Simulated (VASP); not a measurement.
Wanted: the native input for a VASP 6.6.1 run.

```yaml
Task: single point
Functional: PBE
Potentials_or_basis: VASP PAW PBE potentials, release 64 (Ti_sv, Si, B)
Cutoff: 520 eV
k_mesh: 2 × 2 × 2
Occupations: methfessel-paxton, width 0.1 eV
Spin: no spin polarisation
Dipole_correction: no
Further_INCAR_settings: LREAL = Auto; ALGO = Normal; EDIFF = 1e-06; NBANDS = 192
```

The structure of Ti16Si32B (a cell with a defect) lies in POSCAR:

```
Ti16Si32B
1.0
    4.8081252100      8.2721766700      0.0000000000
    4.8081252100     -8.2721766700      0.0000000000
   -4.8081252100      0.0000000000     -8.5559772500
Ti Si B
16 32 1
Direct
    0.2505836500      0.2495510400     -0.0061893300
    0.3766668900      0.1279352600      0.2493516300
    0.2513330600      0.2610002000      0.4972026600
    0.3764372100      0.1286221600      0.7502930300
    0.2533743700      0.7547890700      0.0006882700
    0.3675823600      0.6192220900      0.2563382600
    0.2484308200      0.7431701400      0.4971864100
    0.3857625200      0.6379114200      0.7688497200
    0.7457908400      0.2512346000     -0.0061556400
    0.8912569400      0.1441341000      0.2563129000
    0.7522922900      0.2538785700      0.5003899100
    0.8745689900      0.1267673800      0.7465393400
    0.7498296900      0.7529144000      0.0006531300
    0.8752259400      0.6284235200      0.2493553400
    0.7506678600      0.7535277700      0.5003094500
    0.8766643700      0.6288426900      0.7507420800
    0.4147404300      0.0890323100     -0.0015119100
    0.0850355000      0.4079335500     -0.0032070200
    0.0267686400      0.4677413600      0.2260527900
    0.2018016800      0.2653832700      0.2260526400
    0.4141442100      0.0920096500      0.5002321600
    0.0904574500      0.4264829300      0.5272185100
    0.0376970200      0.4620678200      0.7611372500
    0.2129876300      0.2982058200      0.7496379500
    0.4105780400      0.5876162100      0.0072608600
    0.0889564700      0.9153907100     -0.0011727800
    0.0379900300      0.9624682700      0.2504327600
    0.2150047900      0.7950215200      0.2504496800
    0.4393520500      0.6077307900      0.5271836300
    0.0886849500      0.9152125800      0.5002089000
    0.0390456000      0.9656097800      0.7483438000
    0.2168667800      0.7902604300      0.7510750700
    0.9142414100      0.0957150400     -0.0031823500
    0.5862381500      0.4163742700     -0.0014476800
    0.5398945900      0.4634995500      0.2498331800
    0.7124330300      0.2933468600      0.2498443500
    0.9172577200      0.0899275300      0.4989395200
    0.5859341700      0.4185445200      0.4977419900
    0.5368417600      0.4677962000      0.7510714800
    0.7118875700      0.2897062200      0.7483872800
    0.9123549800      0.5904471400     -0.0011736100
    0.5991772400      0.9266058800      0.0072692200
    0.5418116400      0.9667799100      0.2520675100
    0.7128411300      0.7923382700      0.2520596700
    0.9143818800      0.5861530200      0.4977027300
    0.5843392400      0.9160697300      0.4989301100
    0.5393109200      0.9583624300      0.7496622700
    0.7259780300      0.8060332500      0.7610600200
    0.1840264000      0.4362667500      0.3654843400
```

One way to write it, as run:

INCAR

```
SYSTEM = Ti16Si32B
  PREC = Accurate
  ENCUT = 520
  EDIFF = 1E-6
  ISMEAR = 1
  SIGMA = 0.1
  LREAL = Auto
  LASPH = .True.
  NELM = 60
  ALGO = Normal
  ISIF = 2
  LWAVE = .False.
  LCHARG = .False.
  GGA = PE
  NBANDS = 192
  LUSENCCL = .False.
```

KPOINTS

```
Automatic mesh
0
Gamma
  2 2 2
  0 0 0
```

Potentials or basis: VASP PAW PBE potentials, release 64 (Ti_sv, Si, B).

Run with:

```console
$ cat potpaw_PBE.64/Ti_sv/POTCAR potpaw_PBE.64/Si/POTCAR potpaw_PBE.64/B/POTCAR > POTCAR
$ mpirun -np 1 vasp_std > vasp.out
```

Results of the run:

The pressure is 1.6 GPa, the largest force is 0.788 eV/Å and the band gap on the k mesh is zero (an odd number of electrons rules out a gap without spin polarisation).

Caveat: the k points lie up to 0.42 Å⁻¹ apart, too coarse for converged energies and pressures of a metal; an odd number of electrons without spin polarisation forces a metal; a magnetic or distorted state may lie lower.

Wall time 4.9 min on 1 × NVIDIA H100 80GB with 1 thread of AMD EPYC 7R13 Processor (Zen 3), with other jobs on the host, peak memory 2 GiB.
